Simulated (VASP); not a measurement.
Al3CrN4, 8 atoms in the cell. The structure is cubic, space group Pm-3m (No. 221). The conventional cell has a = 4.636 Å, b = 4.636 Å, c = 4.636 Å, α = 90.00°, β = 90.00°, γ = 90.00°. Al (site symmetry 4/mmm) has 6 N at 2.32 Å within 3.1 Å. Within 3.1 Å of Cr (site symmetry m-3m) lie 6 N at 2.32 Å. N (site symmetry m-3m) has 6 Al at 2.32 Å within 3.1 Å. N (site symmetry 4/mmm) has 4 Al at 2.32 Å and 2 Cr at 2.32 Å within 3.1 Å. 

- Program: VASP 6.6.1
- Task: relaxation of cell and atoms
- Functional: PBE
- Potentials or basis: VASP PAW PBE potentials, release 64 (Al, Cr_pv, N)
- Cutoff: 600 eV
- k mesh: 4 × 4 × 4
- Occupations: gaussian, width 0.1 eV
- Spin: collinear spin, ferromagnetic start
- Starting moments: [0.0, 0.0, 0.0, 3.0, 0.0, 0.0, 0.0, 0.0] μB
- Dipole correction: no
- Further INCAR settings: ALGO = Normal; EDIFF = 1e-07; IBRION = 2; EDIFFG = -0.04; NSW = 90; ISIF = 3

Potentials or basis: VASP PAW PBE potentials, release 64 (Al, Cr_pv, N).

Launch:

```sh
$ cat potpaw_PBE.64/Al/POTCAR potpaw_PBE.64/Cr_pv/POTCAR potpaw_PBE.64/N/POTCAR > POTCAR
$ mpirun -np 1 vasp_std > vasp.out
```

Hardware: 1 thread of Oxide Virtual Turin-like Processor (shared host).

**Question.** How long does it take, and how much memory?

**Answer.** It took 14 min on 1 thread of Oxide Virtual Turin-like Processor, with other jobs on the host, peak memory 0.29 GiB. Counts: scf iterations 96, k points 10, ion steps 7.
